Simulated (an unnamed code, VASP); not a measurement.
**One calculation of MnSn3, two programs**

File INCAR:

```
PREC = Accurate ; ENCUT = 520
EDIFF = 1E-6 ; ISMEAR = 0
SIGMA = 0.1 ; LREAL = F
LASPH = T ; NELM = 100
ALGO = Fast ; ISIF = 2
LWAVE = F ; LCHARG = F
GGA = PE ; NBANDS = 36
```

KPOINTS

```
Automatic mesh
0
Gamma
  10 10 10
```

POSCAR

```
MnSn3
1.0
    0.0000000000      3.7167177337      3.7167177337
    3.7167177337      0.0000000000      3.7167177337
    3.7167177337      3.7167177337      0.0000000000
Sn Mn
3 1
Direct
    0.2500000000      0.2500000000      0.2500000000
    0.7500000000      0.7500000000      0.7500000000
    0.5000000000      0.5000000000      0.5000000000
    0.0000000000      0.0000000000      0.0000000000
```

Input for the unnamed code:

```yaml
crystal:
  lattice:
    - [0.0, 3.7167177337, 3.7167177337]
    - [3.7167177337, 0.0, 3.7167177337]
    - [3.7167177337, 3.7167177337, 0.0]
  atoms:
    - { symbol: Sn, position: [0.25, 0.25, 0.25] }
    - { symbol: Sn, position: [0.75, 0.75, 0.75] }
    - { symbol: Sn, position: [0.5, 0.5, 0.5] }
    - { symbol: Mn, position: [0.0, 0.0, 0.0] }
basis:
  ecutwfc: 420
kpoints:
  mp_grid: { grid: [10, 10, 10] }
hamiltonian:
  xc: pbe
scf:
  occupations: { method: gaussian, width: 0.1 }
  lower_state_search: "off"
output:
  forces: true
  stress: true
  eigenvalues: true
```

Alike in both runs: task single point; functional PBE; k mesh 10 × 10 × 10; occupations gaussian, width 0.1 eV; no spin polarisation.

|  | VASP | unnamed code |
| --- | --- | --- |
| version | VASP 6.6.1 | unnamed code |
| potentials or method | VASP PAW PBE potentials, release 64 (Sn_d, Mn_pv) | scalar-relativistic, plane waves, PAW |
| plane-wave cutoff (eV) | 520 | 420 |
| valence electrons in the cell | 55 | 57 |

|  | VASP | unnamed code | unnamed code less VASP |
| --- | --- | --- | --- |
| gap on the k mesh at the Fermi level (eV) | none | none | - |
| pressure (GPa) | -7.9 | -7.7 | +0.19 |

A gap of «none» marks a metal or a gap that the smearing closes. VASP's potentials hold 55 valence electrons a cell and the unnamed code's 57, so a difference there can come from the potentials and not from the codes.

Run times:

- unnamed code: 18 s of wall time on 1 thread of an Intel Xeon at 2.5 GHz (Skylake/Cascade Lake), started by `dft run input.yaml --threads 1 --pin off --max-ram 2560MiB --backend cpu --events-out ev --progress --plain --runs-dir out`.

Each time is that of a single run on a shared host, so it is rough. A time includes anything else that the run computed. The unnamed code was a development build. These times show the scale of the cost.
